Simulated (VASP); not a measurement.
# SiGe in VASP: notebook

SiGe is run at these levels: PBE; tasks: single point.

All numbers are computed with VASP 6.6.1; they aren't measurements. Logs are shortened: lines on timing, memory, paths and dates and some standing lists are left out, and cuts for length are marked.

## 1. The cell of the first run

The cell holds a slab with vacuum, 2 atoms: a = 3.896 Å, b = 3.896 Å, c = 28.000 Å, α = 90.00°, β = 90.00°, γ = 120.00°.

## 2. Single point, PBE

INCAR reads:

```
  PREC = Accurate
  ENCUT = 410
  EDIFF = 1E-6
  ISMEAR = 0
  SIGMA = 0.1
  LREAL = F
  LASPH = T
  NELM = 120
  ALGO = Normal
  ISIF = 2
  LWAVE = F
  LCHARG = F
  LDIPOL = T
  IDIPOL = 3
  DIPOL = 0.5 0.5 0.500
  GGA = PE
  NBANDS = 16
  GGA_COMPAT = F
  NELMDL = -8
```

KPOINTS reads:

```
regular mesh
0
Gamma
  12 12 1
```

POSCAR reads:

```
SiGe
1.0
    3.8960000000      0.0000000000      0.0000000000
   -1.9480000000      3.3740349732      0.0000000000
    0.0000000000      0.0000000000     28.0000000000
Si Ge
1 1
Direct
    0.3333333333      0.6666666667      0.5076607143
    0.6666666667      0.3333333333      0.4923392857
```

Potentials or basis: VASP PAW PBE potentials, release 64 (Si, Ge_d).

The run is started by

```console
$ cat potpaw_PBE.64/Si/POTCAR potpaw_PBE.64/Ge_d/POTCAR > POTCAR
$ mpirun -np 1 vasp_std > vasp.out
```

OUTCAR:

```text
PREC = Accurate
   ENCUT = 410
   EDIFF = 1E-6
   ISMEAR = 0
   LREAL = F
   LASPH = T
   NELM = 120
   ISIF = 2
   GGA = PE
   NELMDL = -8

 ion  position               nearest neighbor table
   1  0.333  0.667  0.508-   2 2.29   2 2.29   2 2.29
   2  0.667  0.333  0.492-   1 2.29   1 2.29   1 2.29

  LATTYP: Found a hexagonal cell.
 ALAT       =     3.8960000000
 C/A-ratio  =     7.1868583162

  Lattice vectors:

 A1 = (   3.8960000000,   0.0000000000,   0.0000000000)
 A2 = (  -1.9480000000,   3.3740349732,   0.0000000000)
 A3 = (   0.0000000000,   0.0000000000,  28.0000000000)

Analysis of symmetry for initial positions (statically):
=====================================================================
 Subroutine PRICEL returns:
 Original cell was already a primitive cell.

 Routine SETGRP: Setting up the symmetry group for a
 hexagonal supercell.

 Subroutine GETGRP returns: Found  6 space group operations
 (whereof  6 operations were pure point group operations)
 out of a pool of 24 trial point group operations.

The static configuration has the point symmetry C_3v.

Analysis of symmetry for dynamics (positions and initial velocities):
=====================================================================
 Subroutine PRICEL returns:
 Original cell was already a primitive cell.

 Routine SETGRP: Setting up the symmetry group for a
 hexagonal supercell.

 Subroutine GETGRP returns: Found  6 space group operations
 (whereof  6 operations were pure point group operations)
 out of a pool of 24 trial point group operations.

The dynamic configuration has the point symmetry C_3v.

 Subroutine INISYM returns: Found  6 space group operations
 (whereof  6 operations are pure point group operations),
 and found     1 'primitive' translations

----------------------------------------------------------------------------------------

                                     Primitive cell

  volume of cell :     368.0667

  direct lattice vectors                    reciprocal lattice vectors
     3.896000000  0.000000000  0.000000000     0.256673511  0.148190521  0.000000000
    -1.948000000  3.374034973  0.000000000     0.000000000  0.296381042  0.000000000
     0.000000000  0.000000000 28.000000000     0.000000000  0.000000000  0.035714286

  length of vectors
     3.896000000  3.896000000 28.000000000     0.296381042  0.296381042  0.035714286

  position of ions in fractional coordinates (direct lattice)
     0.333333333  0.666666667  0.507660714
     0.666666667  0.333333333  0.492339286

  ion indices of the primitive-cell ions
   primitive index   ion index
                 1           1
                 2           2

----------------------------------------------------------------------------------------

 KPOINTS: regular mesh

Automatic generation of k-mesh.
 Grid dimensions read from file:
 generate k-points for:   12   12    1

 Generating k-lattice:

  Cartesian coordinates                     Fractional coordinates (reciprocal lattice)
     0.021389459  0.012349210  0.000000000     0.083333333 -0.000000000  0.000000000
     0.000000000  0.024698420  0.000000000     0.000000000  0.083333333  0.000000000
     0.000000000  0.000000000  0.035714286     0.000000000  0.000000000  1.000000000

  Length of vectors
     0.024698420  0.024698420  0.035714286

  Shift w.r.t. Gamma in fractional coordinates (k-lattice)
     0.000000000  0.000000000  0.000000000

 Subroutine IBZKPT returns following result:
 ===========================================

 Found     19 irreducible k-points:

 Following reciprocal coordinates:
            Coordinates               Weight
  0.000000  0.000000  0.000000      1.000000
  0.083333 -0.000000  0.000000      6.000000
  0.166667  0.000000  0.000000      6.000000
  0.250000 -0.000000  0.000000      6.000000
  0.333333 -0.000000  0.000000      6.000000
  0.416667 -0.000000  0.000000      6.000000
[... 11 lines left out ...]
  0.333333  0.250000  0.000000     12.000000
  0.333333  0.333333  0.000000      2.000000
   k-points           NKPTS =     19   k-points in BZ     NKDIM =     19   number of bands    NBANDS=     16
   number of dos      NEDOS =    301   number of ions     NIONS =      2
   total plane-waves  NPLWV = 150528
   dimension x,y,z NGX =    28 NGY =   28 NGZ =  192
   dimension x,y,z NGXF=    56 NGYF=   56 NGZF=  384
   ions per type =               1   1
   NGX,Y,Z   is equivalent  to a cutoff of  11.95, 11.95, 11.40 a.u.
   NGXF,Y,Z  is equivalent  to a cutoff of  23.90, 23.90, 22.80 a.u.
 SYSTEM =  unknown system
   PREC   = accura    normal or accurate (medium, high low for compatibility)
   ISTART =      0    job   : 0-new  1-cont  2-samecut
   ICHARG =      2    charge: 1-file 2-atom 10-const
   ISPIN  =      1    spin polarized calculation?
   LNONCOLLINEAR =      F non collinear calculations
   LSORBIT =      F    spin-orbit coupling
   LASPH  =      T    aspherical Exc in radial PAW
   ENCUT  =  410.0 eV  30.13 Ry    5.49 a.u.   6.43  6.43 46.23*2*pi/ulx,y,z
   NELM   =    120;   NELMIN=  2; NELMDL= -8     # of ELM steps
   EDIFF  = 0.1E-05   stopping-criterion for ELM
   LREAL  =      F    real-space projection
   EDIFFG = 0.1E-04   stopping-criterion for IOM
   NSW    =      0    number of steps for IOM
   IBRION =     -1    ionic relax: 0-MD 1-quasi-New 2-CG
   NFREE  =      0    steps in history (QN), initial steepest desc. (CG)
   ISIF   =      2    stress and relaxation
   ISYM   =      2    0-nonsym 1-usesym 2-fastsym
   POTIM  = 0.5000    time-step for ionic-motion
   TEBEG  =    0.0;   TEEND  =   0.0 temperature during run
   PSTRESS=    0.0 pullay stress
   NELECT =      18.0000    total number of electrons
   NUPDOWN=      -1.0000    fix difference up-down
   EMIN   =  10.00;   EMAX   =-10.00  energy-range for DOS
   EFERMI =   0.00;   METHOD = LEGACY
   ISMEAR =     0;   SIGMA  =   0.10  broadening in eV -4-tet -1-fermi 0-gaus
   EFERMI_NEDOS =   21; number of points for ismear=-14 and -15
   IALGO  =     38    algorithm
   IMIX   =      4    mixing-type and parameters
     AMIX     =   0.40;   BMIX     =  1.00
     AMIX_MAG =   1.60;   BMIX_MAG =  1.00
  volume/ion in A,a.u.               =     184.03      1241.92
  Fermi-wavevector in a.u.,A,eV,Ry     =   0.598674  1.131329  4.876466  0.358410
  Thomas-Fermi vector in A             =   1.649867
   LORBIT       =      0    0 simple, 1 ext, 2 COOP (PROOUT), +10 PAW based schemes
   GGA     = PE    functional components
   LHFCALC =     F    Hartree Fock is set to
   AEXX    =    0.0000 exact exchange contribution
   IVDW    =     0    specifies the selected vdW correction
   LEPSILON=     F    determine dielectric tensor
   LRPA    =     F    only Hartree local field effects (RPA)
 non-spin polarized calculation
 Gauss-broadening in eV      SIGMA  =   0.10
  energy-cutoff  :      410.00
  volume of cell :      368.07
 maximum number of plane-waves:      6999
 NGX is ok and might be reduce to    28
   NGX = 13   NGY = 13   NGZ = 93

 dipolmoment           0.000000      0.000000     -0.000002 electrons x Angstroem

 number of electron      17.9999988 magnetization

 dipolmoment           0.000000      0.000000      0.005802 electrons x Angstroem

 Free energy of the ion-electron system (eV)
  ---------------------------------------------------
  ext. energy  EPLUGINS =         0.00000000
  ---------------------------------------------------
  free energy    TOTEN  =        -8.72617781 eV

  energy without entropy =       -8.72461270  energy(sigma->0) =       -8.72539525

 E-fermi :  -3.3420     XC(G=0):  -1.6045

 val. band max:       -3.3456688675   @ k =   0.3333   0.3333   0.0000
 cond. band min:      -3.3383800373   @ k =   0.3333   0.3333   0.0000
 fundamental gap:      0.0072888301
 Fermi energy:        -3.3420244522

 k-point     1 :       0.0000    0.0000    0.0000
  band No.  band energies     occupation
      1     -27.9480      2.00000
      2     -27.9171      2.00000
      3     -27.9171      2.00000
      4     -27.8932      2.00000
      5     -27.8932      2.00000
      6     -15.0529      2.00000
[... 8 lines left out ...]
     15       1.1626      0.00000
     16       1.6117      0.00000

 k-point     2 :       0.0833   -0.0000    0.0000
  band No.  band energies     occupation
      1     -27.9475      2.00000
      2     -27.9174      2.00000
      3     -27.9169      2.00000
      4     -27.8934      2.00000
      5     -27.8928      2.00000
      6     -14.9725      2.00000
[... 8 lines left out ...]
     15       1.2495      0.00000
     16       1.6630      0.00000

 k-point     3 :       0.1667    0.0000    0.0000
  band No.  band energies     occupation
      1     -27.9461      2.00000
      2     -27.9181      2.00000
      3     -27.9164      2.00000
      4     -27.8937      2.00000
      5     -27.8914      2.00000
      6     -14.7329      2.00000
[... 8 lines left out ...]
     15       1.4575      0.00000
     16       1.6742      0.00000

 k-point     4 :       0.2500   -0.0000    0.0000
  band No.  band energies     occupation
      1     -27.9443      2.00000
      2     -27.9190      2.00000
      3     -27.9158      2.00000
      4     -27.8942      2.00000
      5     -27.8894      2.00000
      6     -14.3412      2.00000
[... 8 lines left out ...]
     15       2.2277      0.00000
     16       2.3187      0.00000
[... 229 lines left out ...]
 k-point    17 :       0.2500    0.2500    0.0000
  band No.  band energies     occupation
      1     -27.9402      2.00000
      2     -27.9201      2.00000
      3     -27.9159      2.00000
      4     -27.8929      2.00000
      5     -27.8872      2.00000
      6     -13.0414      2.00000
[... 8 lines left out ...]
     15       3.4253      0.00000
     16       3.6539      0.00000

 k-point    18 :       0.3333    0.2500    0.0000
  band No.  band energies     occupation
      1     -27.9394      2.00000
      2     -27.9201      2.00000
      3     -27.9161      2.00000
      4     -27.8922      2.00000
      5     -27.8873      2.00000
      6     -12.5070      2.00000
[... 8 lines left out ...]
     15       4.1178      0.00000
     16       4.3122      0.00000

 k-point    19 :       0.3333    0.3333    0.0000
  band No.  band energies     occupation
      1     -27.9390      2.00000
      2     -27.9200      2.00000
      3     -27.9164      2.00000
      4     -27.8914      2.00000
      5     -27.8881      2.00000
      6     -12.2044      2.00000
[... 8 lines left out ...]
     15       3.8009      0.00000
     16       4.0272      0.00000

------------------------ aborting loop because EDIFF is reached ----------------------------------------

 vacuum level on the upper side and lower side of the slab       (xc-potential included)         0.029        -0.049

  FORCE on cell =-STRESS in cart. coord.  units (eV):
  Direction    XX          YY          ZZ          XY          YZ          ZX
  --------------------------------------------------------------------------------------
  -------------------------------------------------------------------------------------
  Total        1.2337500      1.2337500      0.0922136      0.0000000      0.0000000      0.0000000
  in kB        5.3704564      5.3704564      0.4014016      0.0000000      0.0000000      0.0000000
  external PRESSURE =       3.7141048 kB  Pullay stress =       0.0000000 kB

 VOLUME and BASIS-vectors are now :
 -----------------------------------------------------------------------------
  energy-cutoff  :      410.00
  volume of cell :      368.07
      direct lattice vectors                 reciprocal lattice vectors
     3.896000000  0.000000000  0.000000000     0.256673511  0.148190521  0.000000000
    -1.948000000  3.374034973  0.000000000     0.000000000  0.296381042  0.000000000
     0.000000000  0.000000000 28.000000000     0.000000000  0.000000000  0.035714286

 POSITION                                       TOTAL-FORCE (eV/Angst)
 -----------------------------------------------------------------------------------
     -0.00000      2.24936     14.21450        -0.000000      0.000000      0.344771
      1.94800      1.12468     13.78550         0.000000      0.000000     -0.344771
 -----------------------------------------------------------------------------------
    total drift:                               -0.000003      0.000001      0.000275

  FREE ENERGIE OF THE ION-ELECTRON SYSTEM (eV)
  ---------------------------------------------------
  free  energy   TOTEN  =        -8.7261778090 eV

  energy  without entropy=       -8.7246126958  energy(sigma->0) =       -8.72539525

 vacuum level on the upper side and lower side of the slab         1.184         1.104
```

Run time: 2.2 min. Hardware: 1 thread of Intel Xeon 8481C, shared host; peak memory 0.42 GiB.

What came out:

```yaml
Free_energy: -8.7262 eV
Largest_force: 0.345 eV/Å
Band_gap_on_the_k_mesh: 0.01 eV
```

Forces in eV/Å, atoms in the order of the input:
```
Si   0.000  0.000  0.345
Ge   0.000  0.000 -0.345
```

Levels at points of the mesh, in eV from the valence-band top:
```tsv
k point	band 6	band 7	band 8	band 9	band 10	band 11	band 12	band 13
(0.00, 0.00, 0.00)	-11.71	-3.27	-1.19	-1.19	1.08	2.69	3.30	3.30
(0.50, 0.00, 0.00)	-9.55	-7.58	-2.73	-1.08	0.71	1.13	5.74	6.44
```

Caveat: semilocal functionals underestimate gaps, and a narrow one can read as zero.

## 3. Single point, PBE

This run uses another cell than the first one.

INCAR reads:

```
SYSTEM = SiGe
PREC = Accurate
ENCUT = 410
EDIFF = 1E-6
ISMEAR = 0
SIGMA = 0.1
LREAL = .FALSE.
LASPH = .TRUE.
NELM = 120
ALGO = Normal
ISIF = 2
LWAVE = .FALSE.
LCHARG = .FALSE.
LDIPOL = .TRUE.
IDIPOL = 3
DIPOL = 0.5 0.5 0.500
GGA = PE
NBANDS = 16
GGA_COMPAT = .FALSE.
NELMDL = -8
```

KPOINTS reads:

```
regular mesh
0
G
  12 12 1
  0 0 0
```

POSCAR reads:

```
SiGe
1.0
    3.9970000000      0.0000000000      0.0000000000
   -1.9985000000      3.4615035389      0.0000000000
    0.0000000000      0.0000000000     28.0000000000
Si Ge
1 1
Direct
    0.3333333333      0.6666666667      0.5051071429
    0.6666666667      0.3333333333      0.4948928571
```

Potentials or basis: VASP PAW PBE potentials, release 64 (Si, Ge_d).

The run is started by

```console
$ cat potpaw_PBE.64/Si/POTCAR potpaw_PBE.64/Ge_d/POTCAR > POTCAR
$ mpirun -np 1 vasp_std > vasp.out
```

OUTCAR:

```text
SYSTEM = SiGe
   PREC = Accurate
   ENCUT = 410
   EDIFF = 1E-6
   ISMEAR = 0
   LREAL = .FALSE.
   LASPH = .TRUE.
   NELM = 120
   ISIF = 2
   GGA = PE
   NELMDL = -8

 ion  position               nearest neighbor table
   1  0.333  0.667  0.505-   2 2.33   2 2.33   2 2.33
   2  0.667  0.333  0.495-   1 2.33   1 2.33   1 2.33

  LATTYP: Found a hexagonal cell.
 ALAT       =     3.9970000000
 C/A-ratio  =     7.0052539405

  Lattice vectors:

[... 547 lines left out ...]
 vacuum level on the upper side and lower side of the slab       (xc-potential included)         0.028        -0.042

  FORCE on cell =-STRESS in cart. coord.  units (eV):
  Direction    XX          YY          ZZ          XY          YZ          ZX
  --------------------------------------------------------------------------------------
  -------------------------------------------------------------------------------------
  Total       -0.6112817     -0.6112817      0.0333592     -0.0000000      0.0000000      0.0000000
  in kB       -2.5281046     -2.5281046      0.1379649     -0.0000000      0.0000000      0.0000000
  external PRESSURE =      -1.6394147 kB  Pullay stress =       0.0000000 kB

 VOLUME and BASIS-vectors are now :
 -----------------------------------------------------------------------------
  energy-cutoff  :      410.00
  volume of cell :      387.40
      direct lattice vectors                 reciprocal lattice vectors
     3.997000000  0.000000000  0.000000000     0.250187641  0.144445902  0.000000000
    -1.998500000  3.461503539  0.000000000     0.000000000  0.288891803  0.000000000
     0.000000000  0.000000000 28.000000000     0.000000000  0.000000000  0.035714286

 POSITION                                       TOTAL-FORCE (eV/Angst)
 -----------------------------------------------------------------------------------
     -0.00000      2.30767     14.14300         0.000000      0.000000      0.308932
      1.99850      1.15383     13.85700        -0.000000     -0.000000     -0.308932
 -----------------------------------------------------------------------------------
    total drift:                                0.000005     -0.000003      0.000087

  FREE ENERGIE OF THE ION-ELECTRON SYSTEM (eV)
  ---------------------------------------------------
  free  energy   TOTEN  =        -8.6973728445 eV

  energy  without entropy=       -8.6957644210  energy(sigma->0) =       -8.69656863

 vacuum level on the upper side and lower side of the slab         1.151         1.080
```

OSZICAR:

```text
N       E                     dE             d eps       ncg     rms          rms(c)
DAV:   1     0.784208111879E+02    0.78421E+02   -0.71406E+03   760   0.740E+02
DAV:   2    -0.117604555391E+01   -0.79597E+02   -0.76446E+02   728   0.172E+02
DAV:   3    -0.849661517549E+01   -0.73206E+01   -0.72887E+01   800   0.647E+01
[... 16 lines left out ...]
DAV:  20    -0.869734760606E+01   -0.33307E-04   -0.15514E-06   624   0.295E-03    0.511E-04
DAV:  21    -0.869736260425E+01   -0.14998E-04   -0.65475E-07   592   0.175E-03    0.244E-04
DAV:  22    -0.869736954414E+01   -0.69399E-05   -0.21776E-07   536   0.114E-03    0.162E-04
DAV:  23    -0.869737231283E+01   -0.27687E-05   -0.62512E-08   560   0.715E-04    0.753E-05
DAV:  24    -0.869737284449E+01   -0.53166E-06   -0.32483E-09   616   0.394E-04
   1 F= -.86973728E+01 E0= -.86965686E+01  d E =-.160842E-02
```

stdout:

```text
POSCAR found type information on POSCAR SiGe
 POSCAR found :  2 types and       2 ions
 scaLAPACK will be used
 LDA part: xc-table for (Slater+PW92), standard interpolation
 POSCAR, INCAR and KPOINTS ok, starting setup
 FFT: planning ... GRIDC
 FFT: planning ... GRID_SOFT
 FFT: planning ... GRID
 WAVECAR not read
 entering main loop
```

Run time: 1.9 min. Hardware: 1 thread of Intel Xeon 8481C, shared host; peak memory 0.42 GiB.

Results:

| Quantity | Value |
| --- | --- |
| Free energy | -8.6974 eV |
| Largest force | 0.309 eV/Å |
| Band gap on the k mesh | 0.01 eV |

Forces on the atoms (eV/Å):
```
Si   0.000  0.000  0.309
Ge   0.000  0.000 -0.309
```

Levels at points of the mesh, in eV from the valence-band top:
| k point | band 7 | band 8 | band 9 | band 10 | band 11 | band 12 |
| --- | --- | --- | --- | --- | --- | --- |
| (0.00, 0.00, 0.00) | -3.06 | -1.55 | -1.55 | 0.15 | 2.95 | 2.96 |
| (0.50, 0.00, 0.00) | -7.66 | -2.96 | -1.01 | 0.71 | 0.75 | 5.79 |

Caveat: semilocal functionals underestimate gaps, and a narrow one can read as zero.
